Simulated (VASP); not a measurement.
# AlN (Cm) in VASP: further runs, part 2 of 2

VASP 6.6.1.

**4. Single point, r2SCAN (the part above a cut slid along it)**

POSCAR reads:

```
AlN
1.0
   -3.1110021516      0.0000000000      0.0000000000
   -1.5555010758     -2.6942068945      0.0000000000
   -3.4998774205     -2.0206551709      9.9560000000
Al N
4 4
Direct
   -0.3444791667     -0.3444791667      0.9037500000
    0.0305208333      0.0305208333      0.4037500000
    0.5513541667      0.5513541667      0.1537500000
    0.1763541667      0.1763541667      0.6537500000
    0.2611458333      0.2611458333      0.0962500000
   -0.1138541667     -0.1138541667      0.5962500000
    0.4069791667      0.4069791667      0.3462500000
    0.0319791667      0.0319791667      0.8462500000
```

INCAR.step1 reads:

```
  PREC = Accurate
  ENCUT = 520
  ISMEAR = 0
  SIGMA = 0.05
  LREAL = F
  LASPH = T
  NELM = 100
  NBANDS = 26
  GGA = PE
  ALGO = Normal
  EDIFF = 1E-4
  LWAVE = T
  LCHARG = F
```

INCAR.step2 reads:

```
  PREC = Accurate
  ENCUT = 520
  EDIFF = 1E-7
  ISMEAR = 0
  SIGMA = 0.05
  LREAL = F
  LASPH = T
  NELM = 100
  ALGO = Normal
  ISIF = 2
  LWAVE = F
  LCHARG = F
  METAGGA = R2SCAN
  LMIXTAU = T
  NBANDS = 26
  ISTART = 1
```

KPOINTS reads:

```
regular mesh
0
Gamma
  8 8 3
```

Potentials or basis: VASP PAW PBE potentials, release 64 (Al, N).

Command:

```console
cat potpaw_PBE.64/Al/POTCAR potpaw_PBE.64/N/POTCAR > POTCAR
cp INCAR.step1 INCAR
mpirun -np 1 vasp_std > vasp.out
cp INCAR.step2 INCAR
mpirun -np 1 vasp_std > vasp.out
```

OUTCAR:

```text
PREC = Accurate
   ENCUT = 520
   EDIFF = 1E-7
   ISMEAR = 0
   LREAL = F
   LASPH = T
   NELM = 100
   ISIF = 2
   METAGGA = R2SCAN
   ISTART = 1

 ion  position               nearest neighbor table
   1  0.656  0.656  0.904-   8 1.89   8 1.89   8 1.89   5 2.34   3 2.53   4 3.07   4 3.07   4 3.07

   2  0.031  0.031  0.404-   7 1.89   7 1.89   7 1.89   6 1.92   3 3.07   4 3.07   3 3.07   4 3.07
                             4 3.07   3 3.07
   3  0.551  0.551  0.154-   5 1.89   5 1.89   5 1.89   7 1.92   1 2.53   2 3.07   2 3.07   2 3.07

   4  0.176  0.176  0.654-   6 1.89   6 1.89   6 1.89   8 1.92   1 3.07   2 3.07   1 3.07   2 3.07
                             2 3.07   1 3.07
[... 915 lines left out ...]
  in kB      -72.9887668    -41.2111492     47.4085359    -27.5202241    -18.2344956    -31.5830483
  external PRESSURE =     -22.2637933 kB  Pullay stress =       0.0000000 kB

 VOLUME and BASIS-vectors are now :
 -----------------------------------------------------------------------------
  energy-cutoff  :      520.00
  volume of cell :       83.45
      direct lattice vectors                 reciprocal lattice vectors
    -3.111002152  0.000000000  0.000000000    -0.321439829  0.185583372 -0.075331458
    -1.555501076 -2.694206895  0.000000000     0.000000000 -0.371166744 -0.075331458
    -3.499877420 -2.020655171  9.956000000     0.000000000  0.000000000  0.100441945

 POSITION                                       TOTAL-FORCE (eV/Angst)
 -----------------------------------------------------------------------------------
     -6.22200     -3.59228      8.99774         0.994808      0.574353     -0.795082
     -1.55550     -0.89807      4.01974        -0.010349     -0.005975      0.164485
     -3.11100     -1.79614      1.53074        -0.352466     -0.203496      2.062165
     -3.11100     -1.79614      6.50874        -0.007016     -0.004051      0.187146
     -1.55550     -0.89807      0.95826        -0.483707     -0.279268     -0.814688
     -6.22200     -3.59228      5.93626        -0.011610     -0.006703     -0.219413
     -3.11100     -1.79614      3.44726         0.006592      0.003806     -0.182277
     -3.11100     -1.79614      8.42526        -0.136252     -0.078665     -0.402335
 -----------------------------------------------------------------------------------
    total drift:                                0.003585      0.002070     -0.011996

  FREE ENERGIE OF THE ION-ELECTRON SYSTEM (eV)
  ---------------------------------------------------
  free  energy   TOTEN  =       -75.3961459329 eV

  energy  without entropy=      -75.3961459329  energy(sigma->0) =      -75.39614593
```

OUTCAR.step1:

```text
PREC = Accurate
   ENCUT = 520
   ISMEAR = 0
   LREAL = F
[... 947 lines left out ...]
     -1.55550     -0.89807      0.95826        -0.422603     -0.243990     -0.870715
     -6.22200     -3.59228      5.93626        -0.011294     -0.006520     -0.197776
     -3.11100     -1.79614      3.44726         0.007302      0.004216     -0.158853
     -3.11100     -1.79614      8.42526        -0.127131     -0.073399     -0.376707
 -----------------------------------------------------------------------------------
    total drift:                               -0.001045     -0.000603      0.004105

  FREE ENERGIE OF THE ION-ELECTRON SYSTEM (eV)
  ---------------------------------------------------
  free  energy   TOTEN  =       -58.1702185947 eV

  energy  without entropy=      -58.1702185947  energy(sigma->0) =      -58.17021859
```

OSZICAR.step1:

```text
N       E                     dE             d eps       ncg     rms          rms(c)
DAV:   1     0.108549277090E+03    0.10855E+03   -0.14740E+04  2964   0.111E+03
DAV:   2    -0.580189959240E+02   -0.16657E+03   -0.15655E+03  3974   0.227E+02
DAV:   3    -0.673523068840E+02   -0.93333E+01   -0.92819E+01  3980   0.553E+01
DAV:   4    -0.674352777017E+02   -0.82971E-01   -0.82921E-01  3574   0.595E+00
DAV:   5    -0.674364469876E+02   -0.11693E-02   -0.11691E-02  3940   0.705E-01    0.170E+01
DAV:   6    -0.581608301679E+02    0.92756E+01   -0.29299E+01  3710   0.289E+01    0.592E+00
DAV:   7    -0.582008406605E+02   -0.40010E-01   -0.13925E+00  3524   0.648E+00    0.411E+00
DAV:   8    -0.581747714071E+02    0.26069E-01   -0.12459E-01  3766   0.249E+00    0.642E-01
DAV:   9    -0.581691749969E+02    0.55964E-02   -0.25481E-02  4054   0.853E-01    0.296E-01
DAV:  10    -0.581702515468E+02   -0.10765E-02   -0.41432E-03  3848   0.361E-01    0.121E-01
DAV:  11    -0.581702185947E+02    0.32952E-04   -0.40477E-04  3512   0.158E-01
   1 F= -.58170219E+02 E0= -.58170219E+02  d E =-.759188E-13
```

Wall time 4.5 min (1 thread of Intel Xeon 6975P-C (Granite Rapids), shared host); peak memory 0.26 GiB.

What came out:

- Free energy: -75.3961 eV
- Pressure: -2.2 GPa
- Largest force: 2.102 eV/Å
- Band gap on the k mesh: 3.55 eV (least direct gap 3.99 eV)

Forces on the atoms (eV/Å):
```
Al   0.995  0.574 -0.795
Al  -0.010 -0.006  0.164
Al  -0.352 -0.203  2.062
Al  -0.007 -0.004  0.187
N   -0.484 -0.279 -0.815
N   -0.012 -0.007 -0.219
N    0.007  0.004 -0.182
N   -0.136 -0.079 -0.402
```

Caveat: the cell differs from its parent crystal (the part above a cut slid along it); the stress differs along the axes, from -7 to 5 GPa; the PAW data sets were made with another functional, which shifts forces and pressure a little.

**5. The runs side by side**

| cell | gap on the mesh (eV) | pressure (GPa) | largest force (eV/Å) |
| --- | --- | --- | --- |
| a = 3.111, b = 3.111, c = 10.206 Å, angles 79.0, 79.0, 60.0°, 8 atoms | 3.39 | -1.7 | 1.58 |
| a = 3.111, b = 3.111, c = 10.440 Å, angles 74.9, 74.9, 60.0°, 8 atoms | 3.58 | -2.3 | 2.14 |
| a = 3.111, b = 3.111, c = 10.745 Å, angles 71.0, 71.0, 60.0°, 8 atoms | 3.55 | -2.2 | 2.10 |

Alike in all rows: task single point; level r2SCAN; potentials or basis VASP PAW PBE potentials, release 64 (Al, N); no spin polarisation; k mesh 8 × 8 × 3; cutoff (eV) 520; smearing gaussian 0.05 eV.

Caveats: the PAW data sets were made with another functional, which shifts forces and pressure a little; the stress differs along the axes, from -8 to 7 GPa (at least some runs); the stress differs along the axes, from -8 to 5 GPa (at least some runs); the stress differs along the axes, from -7 to 5 GPa (at least some runs).

Absolute energies hang on the potentials; compare differences alone.
